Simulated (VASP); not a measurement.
**WS2: single point with PBEsol**

The system is WS2, a sheet with vacuum.

```
S W
1.0
     3.14585    0.00000    0.00000
    -1.57292    2.72438    0.00000
     0.00000    0.00000   30.08000
S W
2 1
Cartesian
  1.5729 0.9081 7.0030
  1.5729 0.9081 10.1370
  0.0000 1.8163 8.5700
```

```yaml
Program: VASP 6.6.1
Task: single point
Functional: PBEsol
Potentials_or_basis: VASP PAW PBE potentials, release 64 (S, W_sv)
Cutoff: 400 eV
k_mesh: 12 × 12 × 1
Occupations: gaussian, width 0.03 eV
Spin: no spin polarisation
```

```
Largest force          : 0.019 eV/Å
Band gap on the k mesh : 1.94 eV
```

Forces on the atoms (eV/Å):
```
S    0.000  0.000 -0.019
S    0.000  0.000  0.019
W    0.000  0.000  0.000
```

Levels at points of the mesh, in eV from the valence-band top:
| k point | band 9 | band 10 | band 11 | band 12 | band 13 | band 14 | band 15 | band 16 | band 17 | band 18 |
| --- | --- | --- | --- | --- | --- | --- | --- | --- | --- | --- |
| (0.00, 0.00, 0.00) | -2.85 | -2.19 | -1.57 | -1.57 | -0.13 | 2.99 | 2.99 | 3.17 | 3.17 | 5.12 |
| (0.50, 0.00, 0.00) | -4.52 | -3.44 | -2.19 | -1.19 | -0.97 | 3.01 | 3.43 | 4.09 | 4.86 | 5.17 |

It took 80 s on 1 thread of Intel Xeon 8481C, on a shared host, peak memory 0.34 GiB.

Caveat: the PAW data sets were made with another functional, which shifts forces and pressure a little; spin-orbit coupling is left out, which moves the levels of the heavy elements.
